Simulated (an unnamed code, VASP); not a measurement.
# One calculation of Cd, two programs

INCAR

```
SYSTEM = Cd
PREC = Accurate
ENCUT = 600
EDIFF = 1E-6
ISMEAR = 0
SIGMA = 0.1
LREAL = .FALSE.
LASPH = .TRUE.
NELM = 100
ALGO = Normal
ISIF = 3
LWAVE = .FALSE.
LCHARG = .FALSE.
GGA = PE
IBRION = 2
NSW = 80
EDIFFG = -0.05
```

File KPOINTS:

```
Automatic mesh
0
G
  8 8 8
  0 0 0
```

Contents of POSCAR:

```
Cd
1.0
   -1.6438224042      1.6438224042      1.6438224042
    1.6438224042     -1.6438224042      1.6438224042
    1.6438224042      1.6438224042     -1.6438224042
Cd
1
Direct
    0.0000000000      0.0000000000      0.0000000000
```

Input for the unnamed code:

```yaml
crystal:
  lattice:
    - [-1.6438224042, 1.6438224042, 1.6438224042]
    - [1.6438224042, -1.6438224042, 1.6438224042]
    - [1.6438224042, 1.6438224042, -1.6438224042]
  atoms:
    - { symbol: Cd, position: [0.0, 0.0, 0.0] }
basis:
  ecutwfc: 420
kpoints:
  mp_grid: { grid: [8, 8, 8] }
hamiltonian:
  xc: pbe
scf:
  occupations: { method: gaussian, width: 0.1 }
output:
  forces: true
  stress: true
  eigenvalues: true
relax:
  adjacent_minimum: "off"
  f_tol: 0.05
  max_steps: 60
  cell: { stress_tol: 0.5 }
```

Alike in both runs: task relaxation of cell and atoms; functional PBE; k mesh 8 × 8 × 8; occupations gaussian, width 0.1 eV; no spin polarisation.

|  | VASP | unnamed code |
| --- | --- | --- |
| version | VASP 6.6.1 | unnamed code |
| potentials or method | VASP PAW PBE potentials, release 64 (Cd), cutoff 600 eV | scalar-relativistic, plane waves, PAW |
| valence electrons in the cell | 12 | 20 |

```csv
,VASP,unnamed code,unnamed code less VASP
"gap on the k mesh at the Fermi level, each at its own relaxed structure (eV)",none,none,-
relaxed volume (Å³/atom),23.71,23.41,-0.297
relaxed cell length with the largest relative difference (Å),3.134,3.121,-0.0132
```

A gap of «none» marks a metal or a gap that the smearing closes. VASP's potentials hold 12 valence electrons a cell and the unnamed code's 20, so a difference there can come from the potentials and not from the codes.

Noted on VASP's run: the volume moved by over 15 %.

Time and hardware:

|  | unnamed code | VASP |
| --- | --- | --- |
| wall time | 6.1 s | not given |
| run on | 1 thread | 1 core |
| processor | AMD EPYC 7R43 (Zen 3) | Intel Xeon 6975P-C (Granite Rapids) |
| launch command | `dft run input.yaml --threads 1 --pin off --max-ram 2560MiB --backend cpu --events-out ev --progress --plain --runs-dir out` | `mpirun -np 1 vasp_std > vasp.out` |

Each run was timed once on a shared host, so it is rough. The unnamed code's time covers its whole relaxation, of 7 steps. The unnamed code was a development build. These times show the scale of the cost.
